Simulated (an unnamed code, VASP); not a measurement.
# SiC in VASP and in the unnamed code

```xyz
8
Lattice="3.0585 0.0000 0.0000 -1.5292 2.6487 0.0000 0.0000 0.0000 10.0120" Properties=species:S:1:pos:R:3 pbc="T T T"
Si    1.5292    1.1019    9.3897
Si    0.0000    1.5468    4.3837
Si    0.0000   -0.0957    6.8873
Si    0.0000    0.0957    1.8813
C     1.5292    0.8165    7.5071
C     0.0000    1.8322    2.5011
C     0.0000   -0.2167    5.0105
C     0.0000    0.2167    0.0045
```

Change from the starting cell: mode 5 frozen in at +0.219 Å, normal strain along y +0.0000.

Alike in both runs: task single point; functional LDA; k mesh 12 × 12 × 4; occupations gaussian, width 0.05 eV; no spin polarisation.

|  | VASP | unnamed code |
| --- | --- | --- |
| version | VASP 6.6.1 | unnamed code |
| potentials or method | VASP PAW LDA potentials, release 64 (Si, C) | scalar-relativistic, plane waves, PAW |
| plane-wave cutoff (eV) | 600 | 520 |
| valence electrons in the cell | 32 | 32 |

The unnamed code gave:

| Property | Result |
| --- | --- |
| gap on the k mesh at the Fermi level (eV) | 1.84 |
| least direct gap on the mesh (eV) | 3.03 |
| pressure (GPa) | -0.4 |
| traceless stress, the component that is largest in VASP (GPa) | -0.21 |
| rms of the force components (eV/Å) | 0.300 |

Q: Which values does VASP return?

A: gap on the k mesh at the Fermi level (eV): 1.83; least direct gap on the mesh (eV): 3.02; pressure (GPa): -0.1; traceless stress, the component that is largest in VASP (GPa): -0.21; rms of the force components (eV/Å): 0.300.

The unnamed code warns that its potentials were made for another functional, while VASP's fit it. LDA's correlation is that of Perdew and Zunger in VASP and of Perdew and Wang (1992) in the unnamed code. Atom by atom the forces differ by 0.001 eV/Å (rms over components).

Cost of the runs:

|  | VASP | unnamed code |
| --- | --- | --- |
| wall time | not given | 28 s |
| run on | 1 core | 2 threads |
| processor | virtual AMD Turin | Arm Neoverse N1 |
| launch command | `mpirun -np 1 vasp_std > vasp.out` | `dft run input.yaml --threads 2 --pin off --max-ram 4096MiB --backend cpu --events-out ev --progress --plain --runs-dir out` |

Each time is that of a single run on a host shared with other jobs, which can slow it. A time includes anything else that the run computed. The unnamed code was a development build. These times show the scale of the cost.
